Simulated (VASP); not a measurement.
# Rh (Fd-3m) in VASP: a series of runs, part 2 of 2

VASP 6.6.1.

### 3 Single point, r2SCAN, collinear spin, ferromagnetic start (20.37 Å³/atom)

This run uses another cell than the first one, of 20.37 Å³/atom.

POSCAR reads:

```
Rh
1.0
    0.0000000000      2.7311425306      2.7311425306
    2.7311425306      0.0000000000      2.7311425306
    2.7311425306      2.7311425306      0.0000000000
Rh
2
Direct
    0.1250000000      0.1250000000      0.1250000000
    0.8750000000      0.8750000000      0.8750000000
```

INCAR.step1 reads:

```
SYSTEM = Rh
PREC     = Accurate       ! precision mode
ENCUT    = 520            ! plane-wave cutoff, eV
ISMEAR   = -1             ! smearing method
SIGMA    = 0.05           ! smearing width, eV
LREAL    = .False.        ! projectors in reciprocal space
LASPH    = .True.         ! aspherical terms in the spheres
NELM     = 150            ! most SCF steps
ISPIN    = 2              ! spin polarisation
MAGMOM   = 1 1            ! initial moments
LMAXMIX  = 4              ! l up to which the mixer works
NBANDS   = 26             ! bands
GGA      = PE             ! functional
ALGO     = Normal         ! electronic algorithm
EDIFF    = 1E-4           ! SCF threshold, eV
LWAVE    = .True.         ! write WAVECAR
LCHARG   = .False.        ! write CHGCAR
```

INCAR.step2 reads:

```
SYSTEM = Rh
PREC     = Accurate       ! precision mode
ENCUT    = 520            ! plane-wave cutoff, eV
EDIFF    = 1E-6           ! SCF threshold, eV
ISMEAR   = -1             ! smearing method
SIGMA    = 0.05           ! smearing width, eV
LREAL    = .False.        ! projectors in reciprocal space
LASPH    = .True.         ! aspherical terms in the spheres
NELM     = 150            ! most SCF steps
ALGO     = Normal         ! electronic algorithm
ISIF     = 2              ! what is computed and relaxed
LWAVE    = .False.        ! write WAVECAR
LCHARG   = .True.         ! write CHGCAR
ISPIN    = 2              ! spin polarisation
MAGMOM   = 1 1            ! initial moments
LORBIT   = 11             ! projections on sites
LMAXMIX  = 4              ! l up to which the mixer works
METAGGA  = R2SCAN         ! meta-GGA
LMIXTAU  = .True.       
LELF     = .True.         ! ELF
LVHAR    = .True.       
NBANDS   = 26             ! bands
ISTART   = 1
```

KPOINTS reads:

```
regular mesh
0
Gamma
  11 11 11
  0 0 0
```

Potentials or basis: VASP PAW PBE potentials, release 64 (Rh_pv).

Started as:

```
$ cat potpaw_PBE.64/Rh_pv/POTCAR > POTCAR
$ cp INCAR.step1 INCAR
$ mpirun -np 1 vasp_std > vasp.out
$ cp INCAR.step2 INCAR
$ mpirun -np 1 vasp_std > vasp.out
```

OUTCAR:

```text
SYSTEM = Rh
   PREC = Accurate
   ENCUT = 520
   EDIFF = 1E-6
   ISMEAR = -1
   LREAL = .False.
   LASPH = .True.
   NELM = 150
   ISIF = 2
   ISPIN = 2
   LORBIT = 11
   METAGGA = R2SCAN
   ISTART = 1

 ion  position               nearest neighbor table
   1  0.125  0.125  0.125-   2 2.37   2 2.37   2 2.37   2 2.37
   2  0.875  0.875  0.875-   1 2.37   1 2.37   1 2.37   1 2.37

  LATTYP: Found a face centered cubic cell.
 ALAT       =     5.4622850612

  Lattice vectors:

 A1 = (   0.0000000000,   2.7311425306,   2.7311425306)
 A2 = (   2.7311425306,   0.0000000000,   2.7311425306)
 A3 = (   2.7311425306,   2.7311425306,   0.0000000000)

Analysis of symmetry for initial positions (statically):
=====================================================================
 Subroutine PRICEL returns:
 Original cell was already a primitive cell.

 Routine SETGRP: Setting up the symmetry group for a
 face centered cubic supercell.

 Subroutine GETGRP returns: Found 48 space group operations
[... 898 lines left out ...]
      6     -41.3878      1.00000
[... 685 lines left out ...]
     25      23.1702      0.00000
     26      23.9802      0.00000

 [... further k-points ...]

------------------------ aborting loop because EDIFF is reached ----------------------------------------

  FORCE on cell =-STRESS in cart. coord.  units (eV):
  Direction    XX          YY          ZZ          XY          YZ          ZX
  --------------------------------------------------------------------------------------
  -------------------------------------------------------------------------------------
  Total        0.1018490      0.1018490      0.1018490     -0.0000000      0.0000000     -0.0000000
  in kB        4.0050162      4.0050162      4.0050162     -0.0000000      0.0000000     -0.0000000
  external PRESSURE =       4.0050162 kB  Pullay stress =       0.0000000 kB

 VOLUME and BASIS-vectors are now :
 -----------------------------------------------------------------------------
  energy-cutoff  :      520.00
  volume of cell :       40.74
      direct lattice vectors                 reciprocal lattice vectors
     0.000000000  2.731142531  2.731142531    -0.183073565  0.183073565  0.183073565
     2.731142531  0.000000000  2.731142531     0.183073565 -0.183073565  0.183073565
     2.731142531  2.731142531  0.000000000     0.183073565  0.183073565 -0.183073565

 POSITION                                       TOTAL-FORCE (eV/Angst)
 -----------------------------------------------------------------------------------
      0.68279      0.68279      0.68279         0.000000     -0.000000     -0.000000
      4.77950      4.77950      4.77950        -0.000000      0.000000      0.000000
 -----------------------------------------------------------------------------------
    total drift:                               -0.000000      0.000000      0.000000

  FREE ENERGIE OF THE ION-ELECTRON SYSTEM (eV)
  ---------------------------------------------------
  free  energy   TOTEN  =       -46.0583989118 eV

  energy  without entropy=      -46.0329374116  energy(sigma->0) =      -46.04566816

 total charge

# of ion       s       p       d       tot
------------------------------------------
    1        0.475   6.229   7.171  13.876
    2        0.475   6.229   7.171  13.876
--------------------------------------------------
tot          0.951  12.458  14.343  27.751

 magnetization (x)

# of ion       s       p       d       tot
------------------------------------------
    1        0.000  -0.000  -0.000  -0.000
    2        0.000  -0.000  -0.000  -0.000
--------------------------------------------------
tot          0.000  -0.000  -0.000  -0.000
```

OSZICAR.step1:

```text
N       E                     dE             d eps       ncg     rms          rms(c)
DAV:   1     0.333533336530E+03    0.33353E+03   -0.18350E+04  5832   0.124E+03
DAV:   2    -0.494878337384E+01   -0.33848E+03   -0.32355E+03  6032   0.399E+02
DAV:   3    -0.125716913452E+02   -0.76229E+01   -0.75637E+01  7030   0.687E+01
DAV:   4    -0.126320325913E+02   -0.60341E-01   -0.60330E-01  6722   0.602E+00
DAV:   5    -0.126330629514E+02   -0.10304E-02   -0.10303E-02  6916   0.799E-01    0.114E+01
DAV:   6    -0.123042016203E+02    0.32886E+00   -0.12458E+00  6318   0.103E+01    0.457E+00
DAV:   7    -0.123028297029E+02    0.13719E-02   -0.32351E-02  6498   0.146E+00    0.252E+00
DAV:   8    -0.122985869745E+02    0.42427E-02   -0.65800E-03  7180   0.755E-01    0.114E+00
DAV:   9    -0.122988445792E+02   -0.25760E-03   -0.11607E-03  6892   0.308E-01    0.122E-01
DAV:  10    -0.122989473216E+02   -0.10274E-03   -0.80647E-05  3936   0.783E-02    0.507E-02
DAV:  11    -0.122989912837E+02   -0.43962E-04   -0.29057E-05  3302   0.430E-02
   1 F= -.12298991E+02 E0= -.12285626E+02  d E =-.267299E-01  mag=     0.0010
```

Wall time 4.5 min (1 thread of Intel Xeon Platinum 8488C (Sapphire Rapids), shared host); peak memory 0.24 GiB.

What came out:

| Item | Value |
| --- | --- |
| Free energy | -46.0584 eV |
| Pressure | 0.4 GPa |
| Band gap on the k mesh | zero (filled and empty bands overlap) |
| Net moment | 0.00 μB per cell |
| Valence electrons inside the program's atomic spheres | Rh 13.88 |

Levels at points of the mesh, in eV from the Fermi level:
Spin up:
| k point | band 13 | band 14 | band 15 | band 16 | band 17 | band 18 |
| --- | --- | --- | --- | --- | --- | --- |
| (0.00, 0.00, 0.00) | -1.53 | -1.53 | -1.53 | 0.34 | 0.34 | 13.24 |
Spin down:
```
           k point  band 13  band 14  band 15  band 16  band 17  band 18
(0.00, 0.00, 0.00)    -1.53    -1.53    -1.53     0.34     0.34    13.24
```

Caveat: the PAW data sets were made with another functional, which shifts forces and pressure a little.

### 4 Single point, r2SCAN, collinear spin, ferromagnetic start (21.19 Å³/atom)

This run uses another cell than the first one, of 21.19 Å³/atom.

POSCAR reads:

```
Rh
1.0
    0.0000000000      2.7670827380      2.7670827380
    2.7670827380      0.0000000000      2.7670827380
    2.7670827380      2.7670827380      0.0000000000
Rh
2
Direct
    0.1250000000      0.1250000000      0.1250000000
    0.8750000000      0.8750000000      0.8750000000
```

INCAR.step1 reads:

```
SYSTEM = Rh
PREC = Accurate
ENCUT = 520
ISMEAR = -1
SIGMA = 0.05
LREAL = .FALSE.
LASPH = .TRUE.
NELM = 150
ISPIN = 2
MAGMOM = 1 1
LMAXMIX = 4
NBANDS = 26
GGA = PE
ALGO = Normal
EDIFF = 1E-4
LWAVE = .TRUE.
LCHARG = .FALSE.
```

INCAR.step2 reads:

```
SYSTEM = Rh
PREC = Accurate
ENCUT = 520
EDIFF = 1E-6
ISMEAR = -1
SIGMA = 0.05
LREAL = .FALSE.
LASPH = .TRUE.
NELM = 150
ALGO = Normal
ISIF = 2
LWAVE = .FALSE.
LCHARG = .FALSE.
ISPIN = 2
MAGMOM = 1 1
LORBIT = 11
LMAXMIX = 4
METAGGA = R2SCAN
LMIXTAU = .TRUE.
NBANDS = 26
ISTART = 1
```

KPOINTS reads:

```
regular mesh
0
G
  11 11 11
  0 0 0
```

Started as:

```
$ cat potpaw_PBE.64/Rh_pv/POTCAR > POTCAR
$ cp INCAR.step1 INCAR
$ mpirun -np 1 vasp_std > vasp.out
$ cp INCAR.step2 INCAR
$ mpirun -np 1 vasp_std > vasp.out
```

Wall time 5.1 min (1 thread of Intel Xeon Platinum 8488C (Sapphire Rapids), shared host); peak memory 0.25 GiB.

It converged, with:

* Free energy: -46.0354 eV
* Pressure: -4.8 GPa
* Band gap on the k mesh: zero (filled and empty bands overlap)
* Net moment: 0.00 μB per cell
* Valence electrons inside the program's atomic spheres: Rh 13.82

Levels at points of the mesh, in eV from the Fermi level:
Spin up:
```csv
k point,band 11,band 12,band 13,band 14,band 15,band 16,band 17,band 18,band 19,band 20
"(0.00, 0.00, 0.00)",-4.03,-4.03,-1.44,-1.44,-1.44,0.30,0.30,13.08,13.12,13.12
```
Spin down:
```csv
k point,band 12,band 13,band 14,band 15,band 16,band 17,band 18,band 19
"(0.00, 0.00, 0.00)",-4.03,-1.45,-1.45,-1.45,0.30,0.30,13.08,13.12
```

Caveat: the cell stands under tension; the PAW data sets were made with another functional, which shifts forces and pressure a little.

### 5 The runs side by side

```csv
task,cell,k mesh,cutoff (eV),gap on the mesh (eV),pressure (GPa),moment (μB)
relaxation of cell and atoms,"relaxed from a = 3.745 Å, angles 60.0°, 2 atoms",10 × 10 × 10,600,none,0.1,0.00
single point,"a = 3.862 Å, angles 60.0°, 2 atoms",11 × 11 × 11,520,none,0.4,0.00
single point,"a = 3.913 Å, angles 60.0°, 2 atoms",11 × 11 × 11,520,none,-4.8,0.00
```

Alike in all rows: level r2SCAN; potentials or basis VASP PAW PBE potentials, release 64 (Rh_pv); spin collinear, ferromagnetic start; smearing fermi-dirac 0.05 eV.

Caveats: the PAW data sets were made with another functional, which shifts forces and pressure a little; the cell stands under tension (at least some runs).

Absolute energies hang on the potentials; compare differences alone.
